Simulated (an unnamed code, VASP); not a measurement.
CaS: VASP beside the unnamed code

```
CELL_PARAMETERS angstrom
0.00000 2.82392 2.82392
2.82392 0.00000 2.82392
2.82392 2.82392 0.00000
ATOMIC_POSITIONS crystal
Ca 0.00000 0.00000 0.00000
S 0.50000 0.50000 0.50000
```

Change from the starting cell: volume scaled by 0.98.

Alike in both runs: task single point; functional PBE; k mesh 8 × 8 × 8; occupations fermi-dirac, width 0.05 eV; no spin polarisation.

|  | VASP | unnamed code |
| --- | --- | --- |
| version | VASP 6.6.1 | unnamed code |
| potentials or method | VASP PAW PBE potentials, release 64 (Ca_sv, S), cutoff 500 eV | all-electron LAPW, scalar-relativistic |

|  | VASP | unnamed code | unnamed code less VASP |
| --- | --- | --- | --- |
| gap on the k mesh at the Fermi level (eV) | 2.30 | 2.30 | +0.006 |
| least direct gap on the mesh (eV) | 3.12 | 3.13 | +0.006 |
| pressure (GPa) | 2.2 | 2.1 | -0.18 |

The unnamed code ran all-electron here, and VASP with PAW potentials.

Run times:

|  | VASP | unnamed code |
| --- | --- | --- |
| wall time | not given | 3.9 s |
| run on | 1 core | 1 thread |
| processor | Intel Xeon 6975P-C (Granite Rapids) | Arm Neoverse V1 |
| launch command | `mpirun -np 1 vasp_std > vasp.out` | `dft run input.yaml --threads 1 --pin off --max-ram 3072MiB --backend cpu --events-out ev --progress --plain --runs-dir out` |

Each run was timed once on a shared host, so it is rough. A time includes anything else that the run computed. The unnamed code was a development build. These times show the scale of the cost.
